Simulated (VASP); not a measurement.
A run of VASP 6.6.1:

The input INCAR:

```
ALGO = Normal
EDIFF = 1E-6
ENCUT = 700
GGA = CA
GGA_COMPAT = False
ISIF = 2
ISMEAR = 0
ISPIN = 2
LASPH = True
LCHARG = False
LDAU = True
LDAUJ = 0.9 0
LDAUL = 2 -1
LDAUPRINT = 1
LDAUTYPE = 1
LDAUU = 5 0
LMAXMIX = 4
LORBIT = 11
LREAL = False
LWAVE = False
MAGMOM = 2 2 0 0
NBANDS = 36
NELM = 200
PREC = Accurate
SIGMA = 0.05
```

KPOINTS

```
k-points
0
Gamma
  8 8 8
```

The input POSCAR:

```
NiO
1.0
    0.0000000000      2.0913095100      2.0913095100
    2.0913095100      0.0000000000      2.0913095100
    4.1826190200      4.1826190200      0.0000000000
Ni O
2 2
Direct
    0.0000000000      0.0000000000      0.0000000000
    0.0000000000      0.0000000000      0.5000000000
    0.5000000000      0.5000000000      0.2500000000
    0.5000000000      0.5000000000      0.7500000000
```

Potentials or basis: VASP PAW LDA potentials, release 64 (Ni_sv_GW, O).

Run with:

```sh
$ cat potpaw_LDA.64/Ni_sv_GW/POTCAR potpaw_LDA.64/O/POTCAR > POTCAR
$ mpirun -np 1 vasp_std > vasp.out
```

Hardware: 1 thread of Intel(R) Xeon(R) Platinum 8559C (Emerald Rapids), with other jobs on the host.

Q: How long does it take, and how much memory?

A: It took 4.3 min on 1 thread of Intel(R) Xeon(R) Platinum 8559C (Emerald Rapids), on a shared host, peak memory 0.32 GiB. Counts: scf iterations 16, k points 65.
